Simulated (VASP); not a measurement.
**Be2C: single point with PBE+D3(BJ)**

Crystal: Be2C.

```xyz
3
Lattice="0.0000 2.1623 2.1623 2.1623 0.0000 2.1623 2.1623 2.1623 0.0000" Properties=species:S:1:pos:R:3 pbc="T T T"
Be    3.2138    3.2446    3.2258
Be    1.1243    1.0873    1.0740
C    -0.0102   -0.0055    0.0185
```

| Quantity | Value |
| --- | --- |
| Program | VASP 6.6.1 |
| Task | single point |
| Functional | PBE |
| Dispersion | D3(BJ) |
| Potentials or basis | VASP PAW PBE potentials, release 64 (Be, C) |
| Cutoff | 520 eV |
| k mesh | 3 × 4 × 1, shifted |
| Occupations | gaussian, width 0.1 eV |
| Spin | no spin polarisation |

| Quantity | Value |
| --- | --- |
| Pressure | -7.8 GPa |
| Largest force | 0.649 eV/Å |
| Band gap on the k mesh | 4.42 eV, indirect (least direct gap 5.90 eV) |
| Dispersion energy per atom | -0.313 eV |

Forces in eV/Å, atoms in the order of the input:
```
Be   0.450 -0.083  0.255
Be  -0.618 -0.074  0.184
C    0.168  0.157 -0.439
```

Stress tensor (GPa, compression positive):
```
-8.87 -1.50  3.26
-1.50 -7.07  1.94
 3.26  1.94 -7.56
```

Levels at points of the mesh, in eV from the valence-band top:
```csv
k point,band 1,band 2,band 3,band 4,band 5,band 6,band 7,band 8,band 9
"(0.08, 0.06, 0.25)",-13.69,-3.11,-1.09,0.00,5.90,6.56,6.93,8.48,10.73
```

Run time: 5.4 s on 1 thread of Intel(R) Xeon(R) Platinum 8375C CPU @ 2.90GHz (Ice Lake), on a shared host, peak memory 0.14 GiB.

Caveat: the k points lie up to 2.52 Å⁻¹ apart. PBE gaps usually lie below the measured ones, often by a third to a half.
